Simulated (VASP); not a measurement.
# Ga27P26 (a cell with a defect) in VASP: electric field gradients with PBE

Aim: the electric field gradients of Ga27P26 (a cell with a defect) with PBE.

Program: VASP 6.6.1. These are calculated values, not measurements. Logs are shortened: lines on timing, memory, paths and dates and some standing lists are left out, and cuts for length are marked.

## 1. The cell of the first run

The cell holds a defect, 53 atoms: a = 11.562 Å, b = 11.562 Å, c = 11.562 Å, α = 60.00°, β = 60.00°, γ = 60.00°.

## 2. Electric field gradients, PBE (atoms taken out)

File INCAR:

```
SYSTEM = Ga27P26
ALGO     = Normal         ! electronic algorithm
EDIFF    = 1E-8           ! SCF threshold, eV
ENCUT    = 520            ! plane-wave cutoff, eV
GGA      = PE             ! functional
ISIF     = 2              ! what is computed and relaxed
ISMEAR   = -1             ! smearing method
LASPH    = .TRUE.         ! aspherical terms in the spheres
LCHARG   = .FALSE.        ! write CHGCAR
LEFG     = .TRUE.       
LREAL    = Auto         
LUSENCCL = .FALSE.      
LWAVE    = .FALSE.        ! write WAVECAR
NBANDS   = 272            ! bands
NELECT   = 478.0        
NELM     = 60             ! most SCF steps
PREC     = Accurate       ! precision mode
SIGMA    = 0.01           ! smearing width, eV
```

File KPOINTS:

```
k-points
0
G
  2 2 2
  0 0 0
```

File POSCAR:

```
Ga27P26
1.0
    0.0000000000      8.1757500000      8.1757500000
    8.1757500000      0.0000000000      8.1757500000
    8.1757500000      8.1757500000      0.0000000000
Ga P
27 26
Direct
    0.0000000000      0.0000000000      0.0000000000
    0.0000000000      0.0000000000      0.3333333333
    0.0000000000      0.0000000000      0.6666666667
    0.0000000000      0.3333333333      0.0000000000
    0.0000000000      0.3333333333      0.3333333333
    0.0000000000      0.3333333333      0.6666666667
    0.0000000000      0.6666666667      0.0000000000
    0.0000000000      0.6666666667      0.3333333333
    0.0000000000      0.6666666667      0.6666666667
    0.3333333333      0.0000000000      0.0000000000
    0.3333333333      0.0000000000      0.3333333333
    0.3333333333      0.0000000000      0.6666666667
    0.3333333333      0.3333333333      0.0000000000
    0.3333333333      0.3333333333      0.3333333333
    0.3333333333      0.3333333333      0.6666666667
    0.3333333333      0.6666666667      0.0000000000
    0.3333333333      0.6666666667      0.3333333333
    0.3333333333      0.6666666667      0.6666666667
    0.6666666667      0.0000000000      0.0000000000
    0.6666666667      0.0000000000      0.3333333333
    0.6666666667      0.0000000000      0.6666666667
    0.6666666667      0.3333333333      0.0000000000
    0.6666666667      0.3333333333      0.3333333333
    0.6666666667      0.3333333333      0.6666666667
    0.6666666667      0.6666666667      0.0000000000
    0.6666666667      0.6666666667      0.3333333333
    0.6666666667      0.6666666667      0.6666666667
    0.0833333333      0.0833333333      0.4166666667
    0.0833333333      0.0833333333      0.7500000000
    0.0833333333      0.4166666667      0.0833333333
    0.0833333333      0.4166666667      0.4166666667
    0.0833333333      0.4166666667      0.7500000000
    0.0833333333      0.7500000000      0.0833333333
    0.0833333333      0.7500000000      0.4166666667
    0.0833333333      0.7500000000      0.7500000000
    0.4166666667      0.0833333333      0.0833333333
    0.4166666667      0.0833333333      0.4166666667
    0.4166666667      0.0833333333      0.7500000000
    0.4166666667      0.4166666667      0.0833333333
    0.4166666667      0.4166666667      0.4166666667
    0.4166666667      0.4166666667      0.7500000000
    0.4166666667      0.7500000000      0.0833333333
    0.4166666667      0.7500000000      0.4166666667
    0.4166666667      0.7500000000      0.7500000000
    0.7500000000      0.0833333333      0.0833333333
    0.7500000000      0.0833333333      0.4166666667
    0.7500000000      0.0833333333      0.7500000000
    0.7500000000      0.4166666667      0.0833333333
    0.7500000000      0.4166666667      0.4166666667
    0.7500000000      0.4166666667      0.7500000000
    0.7500000000      0.7500000000      0.0833333333
    0.7500000000      0.7500000000      0.4166666667
    0.7500000000      0.7500000000      0.7500000000
```

Potentials or basis: VASP PAW PBE potentials, release 64 (Ga_d, P).

Launch:

```bash
$ cat potpaw_PBE.64/Ga_d/POTCAR potpaw_PBE.64/P/POTCAR > POTCAR
$ mpirun -np 1 vasp_std > vasp.out
```

OUTCAR:

```text
SYSTEM = Ga27P26
   EDIFF = 1E-8
   ENCUT = 520
   GGA = PE
   ISIF = 2
   ISMEAR = -1
   LASPH = .TRUE.
   LREAL = Auto
   NELECT = 478.0
   NELM = 60
   PREC = Accurate

 ion  position               nearest neighbor table
   1  0.000  0.000  0.000-  29 2.36  33 2.36  45 2.36
   2  0.000  0.000  0.333-  28 2.36  34 2.36  46 2.36
   3  0.000  0.000  0.667-  29 2.36  28 2.36  35 2.36  47 2.36
   4  0.000  0.333  0.000-  30 2.36  32 2.36  48 2.36
   5  0.000  0.333  0.333-  28 2.36  30 2.36  49 2.36  31 2.36
   6  0.000  0.333  0.667-  32 2.36  31 2.36  29 2.36  50 2.36
   7  0.000  0.667  0.000-  33 2.36  30 2.36  35 2.36  51 2.36
   8  0.000  0.667  0.333-  34 2.36  33 2.36  31 2.36  52 2.36
   9  0.000  0.667  0.667-  35 2.36  34 2.36  32 2.36  53 2.36
  10  0.333  0.000  0.000-  36 2.36  38 2.36  42 2.36
  11  0.333  0.000  0.333-  28 2.36  36 2.36  43 2.36  37 2.36
  12  0.333  0.000  0.667-  38 2.36  37 2.36  29 2.36  44 2.36
  13  0.333  0.333  0.000-  30 2.36  36 2.36  41 2.36  39 2.36
  14  0.333  0.333  0.333-  31 2.36  37 2.36  39 2.36  40 2.36
  15  0.333  0.333  0.667-  32 2.36  38 2.36  40 2.36  41 2.36
  16  0.333  0.667  0.000-  42 2.36  39 2.36  33 2.36  44 2.36
[... 35 lines left out ...]
  52  0.750  0.750  0.417-  26 2.36  20 2.36   8 2.36  27 2.36
  53  0.750  0.750  0.750-  27 2.36  21 2.36  25 2.36   9 2.36

  LATTYP: Found a face centered cubic cell.
 ALAT       =    16.3515000000

  Lattice vectors:

 A1 = (   0.0000000000,   8.1757500000,   8.1757500000)
 A2 = (   8.1757500000,   0.0000000000,   8.1757500000)
 A3 = (   8.1757500000,   8.1757500000,   0.0000000000)

Analysis of symmetry for initial positions (statically):
=====================================================================
 Subroutine PRICEL returns:
 Original cell was already a primitive cell.

 Routine SETGRP: Setting up the symmetry group for a
 face centered cubic supercell.

 Subroutine GETGRP returns: Found 24 space group operations
 (whereof  6 operations were pure point group operations)
 out of a pool of 48 trial point group operations.

The static configuration has the point symmetry C_3v.
 The point group associated with its full space group is T_d .

Analysis of symmetry for dynamics (positions and initial velocities):
=====================================================================
 Subroutine PRICEL returns:
 Original cell was already a primitive cell.

 Routine SETGRP: Setting up the symmetry group for a
 face centered cubic supercell.

 Subroutine GETGRP returns: Found 24 space group operations
 (whereof  6 operations were pure point group operations)
 out of a pool of 48 trial point group operations.

The dynamic configuration has the point symmetry C_3v.
 The point group associated with its full space group is T_d .

 Subroutine INISYM returns: Found 24 space group operations
 (whereof  6 operations are pure point group operations),
 and found     1 'primitive' translations

----------------------------------------------------------------------------------------

                                     Primitive cell

  volume of cell :    1092.9815

  direct lattice vectors                    reciprocal lattice vectors
     0.000000000  8.175750000  8.175750000    -0.061156469  0.061156469  0.061156469
     8.175750000  0.000000000  8.175750000     0.061156469 -0.061156469  0.061156469
     8.175750000  8.175750000  0.000000000     0.061156469  0.061156469 -0.061156469

  length of vectors
    11.562256533 11.562256533 11.562256533     0.105926111  0.105926111  0.105926111

  position of ions in fractional coordinates (direct lattice)
[... 171 lines left out ...]
   NUPDOWN=      -1.0000    fix difference up-down
   EMIN   =  10.00;   EMAX   =-10.00  energy-range for DOS
   EFERMI =   0.00;   METHOD = LEGACY
   ISMEAR =    -1;   SIGMA  =   0.01  broadening in eV -4-tet -1-fermi 0-gaus
   EFERMI_NEDOS =   21; number of points for ismear=-14 and -15
   IALGO  =     38    algorithm
   IMIX   =      4    mixing-type and parameters
     AMIX     =   0.40;   BMIX     =  1.00
     AMIX_MAG =   1.60;   BMIX_MAG =  1.00
  volume/ion in A,a.u.               =      20.62       139.17
  Fermi-wavevector in a.u.,A,eV,Ry     =   1.242643  2.348256 21.009609  1.544163
  Thomas-Fermi vector in A             =   2.376989
   LORBIT       =      0    0 simple, 1 ext, 2 COOP (PROOUT), +10 PAW based schemes
   GGA     = PE    functional components
   LHFCALC =     F    Hartree Fock is set to
   AEXX    =    0.0000 exact exchange contribution
   IVDW    =     0    specifies the selected vdW correction
   LEPSILON=     F    determine dielectric tensor
   LRPA    =     F    only Hartree local field effects (RPA)
 non-spin polarized calculation
  energy-cutoff  :      520.00
  volume of cell :     1092.98
 maximum number of plane-waves:     29603
 NGX is ok and might be reduce to    90

 number of electron     477.9999692 magnetization

 Free energy of the ion-electron system (eV)
  ---------------------------------------------------
  ext. energy  EPLUGINS =         0.00000000
  ---------------------------------------------------
  free energy    TOTEN  =      -250.76611195 eV

  energy without entropy =     -250.74825203  energy(sigma->0) =     -250.75718199

 E-fermi :   4.1453     XC(G=0):  -9.7039

 val. band max:        4.1399734831   @ k =   0.5000   0.0000   0.0000
 cond. band min:       4.1529654575   @ k =   0.5000   0.5000   0.0000
 fundamental gap:      0.0129919744
 Fermi energy:         4.1453293462

 k-point     1 :       0.0000    0.0000    0.0000
  band No.  band energies     occupation
      1     -10.4429      2.00000
      2     -10.4429      2.00000
      3     -10.4394      2.00000
      4     -10.4394      2.00000
      5     -10.4394      2.00000
      6     -10.4323      2.00000
[... 751 lines left out ...]
    250       7.3196      0.00000
    251       7.3196      0.00000
 [bands above 251 left out]

------------------------ aborting loop because EDIFF is reached ----------------------------------------

  FORCE on cell =-STRESS in cart. coord.  units (eV):
  Direction    XX          YY          ZZ          XY          YZ          ZX
  --------------------------------------------------------------------------------------
  -------------------------------------------------------------------------------------
  Total      -14.3162520    -14.3162520    -14.3162520     -0.0000000     -0.0000000      0.0000000
  in kB      -20.9858764    -20.9858764    -20.9858764     -0.0000000     -0.0000000      0.0000000
  external PRESSURE =     -20.9858764 kB  Pullay stress =       0.0000000 kB

 VOLUME and BASIS-vectors are now :
 -----------------------------------------------------------------------------
  energy-cutoff  :      520.00
  volume of cell :     1092.98
      direct lattice vectors                 reciprocal lattice vectors
     0.000000000  8.175750000  8.175750000    -0.061156469  0.061156469  0.061156469
     8.175750000  0.000000000  8.175750000     0.061156469 -0.061156469  0.061156469
     8.175750000  8.175750000  0.000000000     0.061156469  0.061156469 -0.061156469

 POSITION                                       TOTAL-FORCE (eV/Angst)
 -----------------------------------------------------------------------------------
      0.00000      0.00000      0.00000        -0.255085     -0.255085     -0.255085
      2.72525      2.72525      0.00000         0.255085      0.255085     -0.255085
      5.45050      5.45050      0.00000        -0.000000     -0.000000     -0.379140
      2.72525      0.00000      2.72525         0.255085     -0.255085      0.255085
      5.45050      2.72525      2.72525         0.095972      0.010570      0.010570
      8.17575      5.45050      2.72525        -0.010570     -0.095972      0.010570
[... 45 lines left out ...]
      9.53838      9.53838     12.26363        -0.000000     -0.000000     -0.009164
     12.26363     12.26363     12.26363        -0.014647     -0.014647     -0.014647
 -----------------------------------------------------------------------------------
    total drift:                                0.000041      0.000041      0.000040

  FREE ENERGIE OF THE ION-ELECTRON SYSTEM (eV)
  ---------------------------------------------------
  free  energy   TOTEN  =      -250.7661119480 eV

  energy  without entropy=     -250.7482520286  energy(sigma->0) =     -250.75718199

 Electric field gradients (V/A^2)
---------------------------------------------------------------------
 ion       V_xx      V_yy      V_zz      V_xy      V_xz      V_yz
---------------------------------------------------------------------
   1       0.000     0.000     0.000    69.559    69.559    69.559
   2      -0.000    -0.000     0.000    69.559   -69.561   -69.561
   3       0.478     0.478    -0.956    11.384    -0.001    -0.001
   4      -0.000     0.000    -0.000   -69.561    69.559   -69.561
   5       0.262    -0.131    -0.131    -0.331    -0.331    -1.489
   6      -0.131     0.262    -0.131    -0.331     1.487     0.329
[... 45 lines left out ...]
  52      -0.149    -0.149     0.298    -0.639    -0.000    -0.000
  53       0.000     0.000     0.000     0.166     0.166     0.166
---------------------------------------------------------------------

 Electric field gradients after diagonalization (V/A^2)
 (convention: |V_zz| > |V_xx| > |V_yy|)
----------------------------------------------------------------------
 ion       V_xx      V_yy      V_zz     asymmetry (V_yy - V_xx)/ V_zz
----------------------------------------------------------------------
   1     -69.559   -69.559   139.118       0.000
   2     -69.562   -69.559   139.121       0.000
   3     -10.906    -0.956    11.862       0.839
   4     -69.562   -69.559   139.121       0.000
   5       1.358     0.372    -1.730       0.570
   6       1.356     0.371    -1.727       0.570
[... 45 lines left out ...]
  52       0.490     0.298    -0.788       0.244
  53      -0.166    -0.166     0.331       0.000
----------------------------------------------------------------------

           NMR quadrupolar parameters

 Cq : quadrupolar parameter    Cq=e*Q*V_zz/h
 eta: asymmetry parameters     (V_yy - V_xx)/ V_zz
 Q  : nuclear electric quadrupole moment in mb (millibarn)
----------------------------------------------------------------------
 ion       Cq(MHz)       eta       Q (mb)
----------------------------------------------------------------------
   1       0.336       0.000       1.000
   2       0.336       0.000       1.000
   3       0.029       0.839       1.000
   4       0.336       0.000       1.000
   5      -0.004       0.570       1.000
   6      -0.004       0.570       1.000
[... 45 lines left out ...]
  52      -0.002       0.244       1.000
  53       0.001       0.000       1.000
----------------------------------------------------------------------
```

It took 6.1 min on 1 × NVIDIA H100 80GB with 1 thread of AMD EPYC 7R13 (Zen 3), shared host; peak memory 2.2 GiB.

What came out:

```
Free energy                             : -250.7661 eV
Largest force                           : 0.442 eV/Å
Largest electric field gradient by atom : Ga +139.1, +11.9, -1.7, -0.0, -0.4 (each value once); P +24.8, +0.9, +0.3, -0.8 (each value once) V/Å²
```

Forces in eV/Å, atoms in the order of the input:
```
Ga  -0.255 -0.255 -0.255
Ga   0.255  0.255 -0.255
Ga   0.000  0.000 -0.379
Ga   0.255 -0.255  0.255
Ga   0.096  0.011  0.011
Ga  -0.011 -0.096  0.011
Ga   0.000 -0.379  0.000
Ga  -0.011  0.011 -0.096
Ga   0.379  0.000  0.000
Ga  -0.255  0.255  0.255
Ga   0.011  0.096  0.011
Ga  -0.096 -0.011  0.011
Ga   0.011  0.011  0.096
Ga   0.000  0.000  0.000
Ga  -0.011 -0.011  0.096
Ga  -0.096  0.011 -0.011
Ga  -0.011  0.096 -0.011
Ga  -0.007  0.007  0.007
Ga  -0.379  0.000  0.000
Ga   0.011 -0.011 -0.096
Ga   0.000  0.379  0.000
Ga   0.011 -0.096 -0.011
Ga   0.096 -0.011 -0.011
Ga   0.007 -0.007  0.007
Ga   0.000  0.000  0.379
Ga   0.007  0.007 -0.007
Ga  -0.007 -0.007 -0.007
P   -0.203 -0.203  0.273
P    0.203  0.203  0.273
P   -0.203  0.273 -0.203
P    0.008 -0.008 -0.008
P   -0.273  0.203 -0.203
P    0.203  0.273  0.203
P   -0.273 -0.203  0.203
P   -0.015  0.015  0.015
P    0.273 -0.203 -0.203
P   -0.008  0.008 -0.008
P    0.203 -0.273 -0.203
P   -0.008 -0.008  0.008
P    0.008  0.008  0.008
P    0.000  0.000  0.009
P    0.203 -0.203 -0.273
P    0.000  0.009  0.000
P   -0.009  0.000  0.000
P    0.273  0.203  0.203
P   -0.203 -0.273  0.203
P    0.015 -0.015  0.015
P   -0.203  0.203 -0.273
P    0.009  0.000  0.000
P    0.000 -0.009  0.000
P    0.015  0.015 -0.015
P    0.000  0.000 -0.009
P   -0.015 -0.015 -0.015
```

Electric field gradients, principal values (V/Å²):
| atom | least | middle | greatest (by size) |
| --- | --- | --- | --- |
| 1 Ga | -69.559 | -69.559 | 139.118 |
| 2 Ga | -69.559 | -69.562 | 139.121 |
| 3 Ga | -0.956 | -10.906 | 11.862 |
| 4 Ga | -69.559 | -69.562 | 139.121 |
| 5 Ga | 0.372 | 1.358 | -1.730 |
| 6 Ga | 0.371 | 1.356 | -1.727 |
| 7 Ga | -0.956 | -10.906 | 11.862 |
| 8 Ga | 0.371 | 1.356 | -1.727 |
| 9 Ga | -0.956 | -10.908 | 11.864 |
| 10 Ga | -69.559 | -69.562 | 139.121 |
| 11 Ga | 0.372 | 1.358 | -1.730 |
| 12 Ga | 0.371 | 1.356 | -1.727 |
| 13 Ga | 0.372 | 1.358 | -1.730 |
| 14 Ga | 0.001 | 0.001 | -0.002 |
| 15 Ga | 0.371 | 1.358 | -1.729 |
| 16 Ga | 0.371 | 1.356 | -1.727 |
| 17 Ga | 0.371 | 1.358 | -1.729 |
| 18 Ga | 0.180 | 0.182 | -0.362 |
| 19 Ga | -0.956 | -10.906 | 11.862 |
| 20 Ga | 0.371 | 1.356 | -1.727 |
| 21 Ga | -0.956 | -10.908 | 11.864 |
| 22 Ga | 0.371 | 1.356 | -1.727 |
| 23 Ga | 0.371 | 1.358 | -1.729 |
| 24 Ga | 0.180 | 0.182 | -0.362 |
| 25 Ga | -0.956 | -10.908 | 11.864 |
| 26 Ga | 0.180 | 0.182 | -0.362 |
| 27 Ga | 0.182 | 0.182 | -0.365 |
| 28 P | -12.068 | -12.709 | 24.777 |
| 29 P | -12.068 | -12.709 | 24.777 |
| 30 P | -12.068 | -12.709 | 24.777 |
| 31 P | -0.445 | -0.445 | 0.890 |
| 32 P | -12.068 | -12.709 | 24.777 |
| 33 P | -12.068 | -12.709 | 24.777 |
| 34 P | -12.068 | -12.709 | 24.777 |
| 35 P | -0.166 | -0.166 | 0.332 |
| 36 P | -12.068 | -12.709 | 24.777 |
| 37 P | -0.445 | -0.445 | 0.890 |
| 38 P | -12.068 | -12.709 | 24.777 |
| 39 P | -0.445 | -0.445 | 0.890 |
| 40 P | -0.445 | -0.445 | 0.890 |
| 41 P | 0.298 | 0.490 | -0.787 |
| 42 P | -12.068 | -12.709 | 24.777 |
| 43 P | 0.298 | 0.490 | -0.787 |
| 44 P | 0.298 | 0.490 | -0.788 |
| 45 P | -12.068 | -12.709 | 24.777 |
| 46 P | -12.068 | -12.709 | 24.777 |
| 47 P | -0.166 | -0.166 | 0.332 |
| 48 P | -12.068 | -12.709 | 24.777 |
| 49 P | 0.298 | 0.490 | -0.787 |
| 50 P | 0.298 | 0.490 | -0.788 |
| 51 P | -0.166 | -0.166 | 0.332 |
| 52 P | 0.298 | 0.490 | -0.788 |
| 53 P | -0.166 | -0.166 | 0.331 |

Caveat: the cell carries a net charge on a neutralising background, which shifts energy and pressure; the cell differs from its parent crystal (atoms taken out); the cell is charged against a uniform background, so pressure and absolute levels hang on convention; without QUAD_EFG the Cq values of the log hold for a quadrupole moment of 1 mb, not for the nuclei.
